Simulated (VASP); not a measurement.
Wanted: the native input for a VASP 6.6.1 run.

```yaml
Task: single point
Functional: PBE
Potentials_or_basis: VASP PAW PBE potentials, release 64 (Hf_pv, B, Ir)
Cutoff: 500 eV
k_mesh: 6 × 6 × 4
Occupations: gaussian, width 0.1 eV
Spin: no spin polarisation
Dipole_correction: no
Further_INCAR_settings: ALGO = Normal; EDIFF = 1e-06; NBANDS = 22
```

The structure of HfB3Ir lies in POSCAR:

```
HfB3Ir
1.0
    3.7855900400      0.0000000000      0.0000000000
   -1.8927950200      3.2784171500      0.0000000000
    0.0000000000      0.0000000000      4.5381229600
Hf B Ir
1 3 1
Direct
    0.0000000000      0.0000000000      0.9342712500
    0.4374767700      0.5625232300      0.2917829800
    0.4374767700      0.8749535400      0.2917829800
    0.1250464600      0.5625232300      0.2917829800
    0.0000000000      0.0000000000      0.3306023700
```

The cell was generated, and may not be a known phase.

These files were run (other wordings do the same):

INCAR

```
  PREC = Accurate
  ENCUT = 500
  EDIFF = 1E-6
  ISMEAR = 0
  SIGMA = 0.1
  LREAL = F
  LASPH = T
  NELM = 120
  ALGO = Normal
  ISIF = 2
  LWAVE = F
  LCHARG = F
  GGA = PE
  NBANDS = 22
  GGA_COMPAT = F
```

KPOINTS

```
regular mesh
0
Gamma
  6 6 4
```

Potentials or basis: VASP PAW PBE potentials, release 64 (Hf_pv, B, Ir).

Run with:

```console
$ cat potpaw_PBE.64/Hf_pv/POTCAR potpaw_PBE.64/B/POTCAR potpaw_PBE.64/Ir/POTCAR > POTCAR
$ mpirun -np 1 vasp_std > vasp.out
```

Results of the run:

```json
{
  "Pressure": "191.0 GPa",
  "Largest force": "35.529 eV/Å",
  "Band gap on the k mesh": "zero (bands 14 and 15 overlap by 1.01 eV)"
}
```

Caveat: atoms lie so close that the PAW spheres overlap strongly, which falsifies energies and pressures; the cell stands under pressure; spin-orbit coupling is left out, which moves the levels of the heavy elements; forces of over 1 eV/Å act on the atoms, so gaps and moduli don't describe the material at rest.

Wall time 22 s on 1 thread of Intel(R) Xeon(R) Processor (Emerald Rapids), with other jobs on the host, peak memory 0.19 GiB.
